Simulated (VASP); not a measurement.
Set up this calculation in VASP 6.6.1, as the native input.

* Task: single point
* Functional: PBE
* Potentials or basis: VASP PAW PBE potentials, release 64 (Si, B)
* Cutoff: 500 eV
* k mesh: 4 × 4 × 4
* Occupations: gaussian, width 0.2 eV
* Spin: no spin polarisation
* Dipole correction: no
* Further INCAR settings: ALGO = Normal; EDIFF = 1e-06; NBANDS = 22

The structure of Si6B lies in POSCAR:

```
Si6B
1.0
    5.7956795023      0.0000000000      0.0000000000
    0.0000000000      5.7956795023      0.0000000000
    0.0000000000      0.0000000000      5.7956795023
Si B
6 1
Direct
    0.2000642879      0.5000000000      0.5000000000
    0.5000000000      0.2000642879      0.5000000000
    0.7999357121      0.5000000000      0.5000000000
    0.5000000000      0.7999357121      0.5000000000
    0.5000000000      0.5000000000      0.2000642879
    0.5000000000      0.5000000000      0.7999357121
    0.0000000000      0.0000000000      0.0000000000
```

The cell was generated, and may not be a known phase.

One way to write it, as run:

INCAR

```
  PREC = Accurate
  ENCUT = 500
  EDIFF = 1E-6
  ISMEAR = 0
  SIGMA = 0.2
  LREAL = F
  LASPH = T
  NELM = 120
  ALGO = Normal
  ISIF = 2
  LWAVE = F
  LCHARG = T
  GGA = PE
  LELF = T
  LVHAR = T
  NBANDS = 22
  GGA_COMPAT = F
```

KPOINTS

```
Automatic mesh
0
Gamma
  4 4 4
```

Potentials or basis: VASP PAW PBE potentials, release 64 (Si, B).

Launch:

```console
$ cat potpaw_PBE.64/Si/POTCAR potpaw_PBE.64/B/POTCAR > POTCAR
$ mpirun -np 1 vasp_std > vasp.out
```

Results of the run:

```json
{
  "Pressure": "0.0 GPa",
  "Largest force": "0.013 eV/Å",
  "Band gap on the k mesh": "zero (an odd number of electrons rules out a gap without spin polarisation)"
}
```

Caveat: an odd number of electrons without spin polarisation forces a metal; a magnetic or distorted state may lie lower.

Wall time 36 s on 1 thread of Intel Xeon 8481C, on a shared host, peak memory 0.26 GiB.
